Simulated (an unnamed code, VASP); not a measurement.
# CsPbBr3 in VASP and in the unnamed code

```
Pb Cs Br
1.0
     5.87000    0.00000    0.00000
     0.00000    5.87000    0.00000
     0.00000    0.00000    5.87000
Pb Cs Br
1 1 3
Direct
  0.50000 0.50000 0.50000
  0.00000 0.00000 0.00000
  0.50000 0.50000 0.00000
  0.50000 0.00000 0.50000
  0.00000 0.50000 0.50000
```

Alike in both runs: functional PBE0; k mesh 4 × 4 × 4; occupations fermi-dirac, width 0.05 eV; no spin polarisation.

|  | VASP | unnamed code |
| --- | --- | --- |
| version | VASP 6.6.1 | unnamed code |
| potentials or method | VASP PAW PBE potentials, release 64 (Pb_d, Cs_sv, Br) | unnamed-code PAW |
| plane-wave cutoff (eV) | 520 | 420 |
| valence electrons in the cell | 44 | 44 |
| task | single point | band structure |

```csv
,VASP,unnamed code,unnamed code less VASP
gap on the k mesh at the Fermi level (eV),2.76,2.73,-0.029
least direct gap on the mesh (eV),2.76,2.73,-0.029
pressure (GPa),1.1,1.1,+0.05
```

Neither program's run includes spin-orbit coupling.

Time and hardware:

|  | VASP | unnamed code |
| --- | --- | --- |
| wall time | not given | 65 s |
| run on | 4 cores (one MPI rank each) | 2 threads |
| processor | Intel Xeon Platinum 8488C (Sapphire Rapids) | AMD EPYC 7R13 (Zen 3) |
| GPUs | none | 1 NVIDIA H100 GPU |
| launch command | `mpirun -np 4 vasp_std > vasp.out` | not recorded |

Each run was timed once on a host shared with other jobs, which can slow it. A run may also have computed things that aren't shown. The unnamed code was a development build.
